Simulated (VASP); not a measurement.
# GaS5 (P-62m) in VASP: single point with PBE

Aim: the single point of GaS5 with PBE.

Everything below comes from runs of VASP 6.6.1. Logs are shortened: lines on timing, memory, paths and dates and some standing lists are left out, and cuts for length are marked.

## Step 1: The cell of the first run

It takes space group P-62m (No. 189, hexagonal). The conventional cell has a = 5.974 Å, b = 5.974 Å, c = 3.436 Å, α = 90.00°, β = 90.00°, γ = 120.00°. Ga (site symmetry -62m) has 12 S at 2.63 to 3.45 Å and 2 Ga at 3.44 Å within 3.5 Å. Within 3.5 Å of S (site symmetry m2m) lie 12 S at 2.63 to 3.45 Å and 2 Ga at 2.63 Å. S (site symmetry -6) has 11 S at 2.63 to 3.45 Å and 3 Ga at 3.45 Å within 3.5 Å.

## Step 2: Single point, PBE

File POSCAR:

```
GaS5
1.0
    5.9737814613      0.0000000000      0.0000000000
   -2.9868907307      5.1734465021      0.0000000000
    0.0000000000      0.0000000000      3.4362850569
Ga S
1 5
Direct
    0.0000000000      0.0000000000      0.5000000000
    0.0000000000      0.3335155292      0.0000000000
    0.6664844708      0.6664844708      0.0000000000
    0.3335155292      0.0000000000      0.0000000000
    0.6666666667      0.3333333333      0.5000000000
    0.3333333333      0.6666666667      0.5000000000
```

File INCAR.step1:

```
ALGO = Normal
EDIFF = 1E-6
ENCUT = 400
GGA = PE
GGA_COMPAT = False
ISIF = 2
ISMEAR = 0
LASPH = True
LCHARG = True
LORBIT = 11
LREAL = False
LWAVE = False
NBANDS = 30
NEDOS = 2001
NELM = 120
PREC = Accurate
SIGMA = 0.1
```

File KPOINTS.step1:

```
k-points
0
Gamma
  6 6 12
```

File INCAR.step2:

```
ALGO = Normal
EDIFF = 1E-6
ENCUT = 400
GGA = PE
GGA_COMPAT = False
ICHARG = 11
ISIF = 2
ISMEAR = -5
LASPH = True
LCHARG = False
LORBIT = 11
LREAL = False
LWAVE = False
NEDOS = 1001
NELM = 120
PREC = Accurate
SIGMA = 0.1
```

File KPOINTS.step2:

```
k-points
0
Gamma
  9 9 18
```

Potentials or basis: VASP PAW PBE potentials, release 64 (Ga_d, S).

The run is started by

```bash
$ cat potpaw_PBE.64/Ga_d/POTCAR potpaw_PBE.64/S/POTCAR > POTCAR
$ cp INCAR.step1 INCAR
$ cp KPOINTS.step1 KPOINTS
$ mpirun -np 1 vasp_std > vasp.out
$ cp INCAR.step2 INCAR
$ cp KPOINTS.step2 KPOINTS
$ mpirun -np 1 vasp_std > vasp.out
```

OUTCAR:

```text
EDIFF = 1E-6
   ENCUT = 400
   GGA = PE
   ICHARG = 11
   ISIF = 2
   ISMEAR = -5
   LASPH = True
   LORBIT = 11
   LREAL = False
   NELM = 120
   PREC = Accurate

 ion  position               nearest neighbor table
   1  0.000  0.000  0.500-   3 2.63   3 2.63   2 2.63   2 2.63   4 2.63   4 2.63
   2  0.000  0.334  0.000-   5 2.63   5 2.63   6 2.63   6 2.63   1 2.63   1 2.63
   3  0.666  0.666  0.000-   5 2.63   5 2.63   6 2.63   6 2.63   1 2.63   1 2.63
   4  0.334  0.000  0.000-   6 2.63   6 2.63   5 2.63   5 2.63   1 2.63   1 2.63
   5  0.667  0.333  0.500-   2 2.63   2 2.63   4 2.63   4 2.63   3 2.63   3 2.63
   6  0.333  0.667  0.500-   4 2.63   4 2.63   2 2.63   2 2.63   3 2.63   3 2.63

  LATTYP: Found a hexagonal cell.
 ALAT       =     5.9737814613
 C/A-ratio  =     0.5752277815

  Lattice vectors:

 A1 = (   5.9737814613,   0.0000000000,   0.0000000000)
 A2 = (  -2.9868907307,   5.1734465021,   0.0000000000)
 A3 = (   0.0000000000,   0.0000000000,   3.4362850569)

Analysis of symmetry for initial positions (statically):
=====================================================================
 Subroutine PRICEL returns:
 Original cell was already a primitive cell.

 Routine SETGRP: Setting up the symmetry group for a
 hexagonal supercell.

 Subroutine GETGRP returns: Found 12 space group operations
 (whereof 12 operations were pure point group operations)
 out of a pool of 24 trial point group operations.

The static configuration has the point symmetry D_3h.

Analysis of symmetry for dynamics (positions and initial velocities):
=====================================================================
 Subroutine PRICEL returns:
 Original cell was already a primitive cell.

 Routine SETGRP: Setting up the symmetry group for a
 hexagonal supercell.

 Subroutine GETGRP returns: Found 12 space group operations
 (whereof 12 operations were pure point group operations)
 out of a pool of 24 trial point group operations.

The dynamic configuration has the point symmetry D_3h.

 Subroutine INISYM returns: Found 12 space group operations
 (whereof 12 operations are pure point group operations),
 and found     1 'primitive' translations

----------------------------------------------------------------------------------------

                                     Primitive cell

  volume of cell :     106.1985

  direct lattice vectors                    reciprocal lattice vectors
     5.973781461  0.000000000  0.000000000     0.167398156  0.096647370  0.000000000
    -2.986890731  5.173446502  0.000000000     0.000000000  0.193294741  0.000000000
     0.000000000  0.000000000  3.436285057     0.000000000  0.000000000  0.291011946

  length of vectors
     5.973781461  5.973781461  3.436285057     0.193294741  0.193294741  0.291011946

  position of ions in fractional coordinates (direct lattice)
     0.000000000  0.000000000  0.500000000
     0.000000000  0.333515529  0.000000000
     0.666484471  0.666484471  0.000000000
     0.333515529  0.000000000  0.000000000
     0.666666667  0.333333333  0.500000000
     0.333333333  0.666666667  0.500000000

  ion indices of the primitive-cell ions
   primitive index   ion index
                 1           1
                 2           2
                 3           3
                 4           4
                 5           5
                 6           6

----------------------------------------------------------------------------------------

 KPOINTS: k-points

Automatic generation of k-mesh.
 Grid dimensions read from file:
 generate k-points for:    9    9   18

 Generating k-lattice:

  Cartesian coordinates                     Fractional coordinates (reciprocal lattice)
     0.018599795  0.010738597  0.000000000     0.111111111  0.000000000  0.000000000
     0.000000000  0.021477193  0.000000000     0.000000000  0.111111111  0.000000000
     0.000000000  0.000000000  0.016167330     0.000000000  0.000000000  0.055555556

  Length of vectors
     0.021477193  0.021477193  0.016167330

  Shift w.r.t. Gamma in fractional coordinates (k-lattice)
     0.000000000  0.000000000  0.000000000

 TETIRR: Found   1476 inequivalent tetrahedra from     8748

 Subroutine IBZKPT returns following result:
 ===========================================

 Found    120 irreducible k-points:

 Following reciprocal coordinates:
            Coordinates               Weight
  0.000000  0.000000  0.000000      1.000000
  0.111111 -0.000000  0.000000      6.000000
  0.222222 -0.000000  0.000000      6.000000
  0.333333 -0.000000  0.000000      6.000000
  0.444444 -0.000000  0.000000      6.000000
  0.111111  0.111111  0.000000      6.000000
[... 16 lines left out ...]
  0.333333  0.222222  0.055556     24.000000
  0.333333  0.333333  0.055556      4.000000
 [... further k-points ...]
   k-points           NKPTS =    120   k-points in BZ     NKDIM =    120   number of bands    NBANDS=     25
   number of dos      NEDOS =   1001   number of ions     NIONS =      6
   total plane-waves  NPLWV =  38400
   dimension x,y,z NGX =    40 NGY =   40 NGZ =   24
   dimension x,y,z NGXF=    80 NGYF=   80 NGZF=   48
   ions per type =               1   5
   NGX,Y,Z   is equivalent  to a cutoff of  11.13, 11.13, 11.61 a.u.
   NGXF,Y,Z  is equivalent  to a cutoff of  22.26, 22.26, 23.22 a.u.
 SYSTEM =  unknown system
   PREC   = accura    normal or accurate (medium, high low for compatibility)
   ISTART =      0    job   : 0-new  1-cont  2-samecut
   ICHARG =     11    charge: 1-file 2-atom 10-const
   ISPIN  =      1    spin polarized calculation?
   LNONCOLLINEAR =      F non collinear calculations
   LSORBIT =      F    spin-orbit coupling
   LASPH  =      T    aspherical Exc in radial PAW
   ENCUT  =  400.0 eV  29.40 Ry    5.42 a.u.   9.74  9.74  5.60*2*pi/ulx,y,z
   NELM   =    120;   NELMIN=  2; NELMDL=  0     # of ELM steps
   EDIFF  = 0.1E-05   stopping-criterion for ELM
   LREAL  =      F    real-space projection
   EDIFFG = 0.1E-04   stopping-criterion for IOM
   NSW    =      0    number of steps for IOM
   IBRION =     -1    ionic relax: 0-MD 1-quasi-New 2-CG
   NFREE  =      0    steps in history (QN), initial steepest desc. (CG)
   ISIF   =      2    stress and relaxation
   ISYM   =      2    0-nonsym 1-usesym 2-fastsym
   POTIM  = 0.5000    time-step for ionic-motion
   TEBEG  =    0.0;   TEEND  =   0.0 temperature during run
   PSTRESS=    0.0 pullay stress
   NELECT =      43.0000    total number of electrons
   NUPDOWN=      -1.0000    fix difference up-down
   EMIN   =  10.00;   EMAX   =-10.00  energy-range for DOS
   EFERMI =   0.00;   METHOD = LEGACY
   ISMEAR =    -5;   SIGMA  =   0.10  broadening in eV -4-tet -1-fermi 0-gaus
   EFERMI_NEDOS =   21; number of points for ismear=-14 and -15
   IALGO  =     38    algorithm
   IMIX   =      4    mixing-type and parameters
     AMIX     =   0.40;   BMIX     =  1.00
     AMIX_MAG =   1.60;   BMIX_MAG =  1.00
  volume/ion in A,a.u.               =      17.70       119.44
  Fermi-wavevector in a.u.,A,eV,Ry     =   1.211132  2.288708 19.957581  1.466841
  Thomas-Fermi vector in A             =   2.346657
   LORBIT       =     11    0 simple, 1 ext, 2 COOP (PROOUT), +10 PAW based schemes
   GGA     = PE    functional components
   LHFCALC =     F    Hartree Fock is set to
   AEXX    =    0.0000 exact exchange contribution
   IVDW    =     0    specifies the selected vdW correction
   LEPSILON=     F    determine dielectric tensor
   LRPA    =     F    only Hartree local field effects (RPA)
 non-spin polarized calculation
 Fermi weights with tetrahedron method with Bloechl corrections
  energy-cutoff  :      400.00
  volume of cell :      106.20
 maximum number of plane-waves:      1949
 NGX is ok and might be reduce to    40

 number of electron      43.0000003 magnetization

 Free energy of the ion-electron system (eV)
  ---------------------------------------------------
  ext. energy  EPLUGINS =         0.00000000
  ---------------------------------------------------
  free energy    TOTEN  =       -20.37623156 eV

  energy without entropy =      -20.37623156  energy(sigma->0) =      -20.37623156

 E-fermi :   6.2699     XC(G=0): -10.5752

 val. band max:        6.3109424692   @ k =   0.2222   0.2222   0.0000
 cond. band min:       6.1614167421   @ k =   0.1111  -0.0000   0.0000
 fundamental gap:     -0.1495257271
 Fermi energy:         6.2698926898

 k-point     1 :       0.0000    0.0000    0.0000
  band No.  band energies     occupation
      1      -9.8621      2.00000
      2      -8.5377      2.00000
      3      -8.5377      2.00000
      4      -8.5050      2.00000
      5      -8.4676      2.00000
      6      -8.4676      2.00000
[... 17 lines left out ...]
     24       7.4175      0.00000
     25       7.4423      0.00000

 k-point     2 :       0.1111   -0.0000    0.0000
  band No.  band energies     occupation
      1      -9.8169      2.00000
      2      -8.5449      2.00000
      3      -8.5357      2.00000
      4      -8.5044      2.00000
      5      -8.4676      2.00000
      6      -8.4676      2.00000
[... 17 lines left out ...]
     24       7.4764      0.00000
     25       7.6014      0.00000
[... 586 lines left out ...]
     24       7.5588      0.00000
     25       8.1181      0.00000

 k-point    24 :       0.3333    0.3333    0.0556
  band No.  band energies     occupation
      1      -8.9346      2.00000
      2      -8.9345      2.00000
      3      -8.5130      2.00000
      4      -8.4708      2.00000
      5      -8.4708      2.00000
      6      -8.4037      2.00000
[... 17 lines left out ...]
     24       7.4314      0.00000
     25       8.0852      0.00000

 [... further k-points ...]

------------------------ aborting loop because EDIFF is reached ----------------------------------------

  FORCE on cell =-STRESS in cart. coord.  units (eV):
  Direction    XX          YY          ZZ          XY          YZ          ZX
  --------------------------------------------------------------------------------------
  -------------------------------------------------------------------------------------
  Total       -0.1584445     -0.1584445      0.0466604      0.0000000      0.0000000      0.0000000
  in kB       -2.3903922     -2.3903922      0.7039474      0.0000000      0.0000000      0.0000000
  external PRESSURE =      -1.3589456 kB  Pullay stress =       0.0000000 kB

 VOLUME and BASIS-vectors are now :
 -----------------------------------------------------------------------------
  energy-cutoff  :      400.00
  volume of cell :      106.20
      direct lattice vectors                 reciprocal lattice vectors
     5.973781461  0.000000000  0.000000000     0.167398156  0.096647370  0.000000000
    -2.986890731  5.173446502  0.000000000     0.000000000  0.193294741  0.000000000
     0.000000000  0.000000000  3.436285057     0.000000000  0.000000000  0.291011946

 POSITION                                       TOTAL-FORCE (eV/Angst)
 -----------------------------------------------------------------------------------
      0.00000      0.00000      1.71814        -0.000000      0.000000      0.000000
     -0.99617      1.72542      0.00000        -0.002911      0.005043      0.000000
      1.99072      3.44802      0.00000        -0.002911     -0.005043      0.000000
      1.99235      0.00000      0.00000         0.005823      0.000000     -0.000000
      2.98689      1.72448      1.71814         0.000000      0.000000      0.000000
     -0.00000      3.44896      1.71814        -0.000000      0.000000      0.000000
 -----------------------------------------------------------------------------------
    total drift:                                0.000001      0.000001     -0.000000

  FREE ENERGIE OF THE ION-ELECTRON SYSTEM (eV)
  ---------------------------------------------------
  free  energy   TOTEN  =       -20.3762315582 eV

  energy  without entropy=      -20.3762315582  energy(sigma->0) =      -20.37623156

 total charge

# of ion       s       p       d       tot
------------------------------------------
    1        0.955   0.491   9.995  11.442
    2        1.411   2.141   0.000   3.552
    3        1.411   2.141   0.000   3.552
    4        1.411   2.141   0.000   3.552
    5        1.442   2.043   0.000   3.485
    6        1.442   2.043   0.000   3.485
--------------------------------------------------
tot          8.071  11.000   9.995  29.067
```

Run time: 4.1 min. Hardware: 1 thread of Intel Xeon (Emerald Rapids), shared host; peak memory 0.31 GiB.

Results:

```yaml
Valence_electrons_inside_the_program's_atomic_spheres: Ga 11.44; S 3.55, 3.48 (each value once)
```

Caveat: an odd number of electrons without spin polarisation forces a metal; a magnetic or distorted state may lie lower.
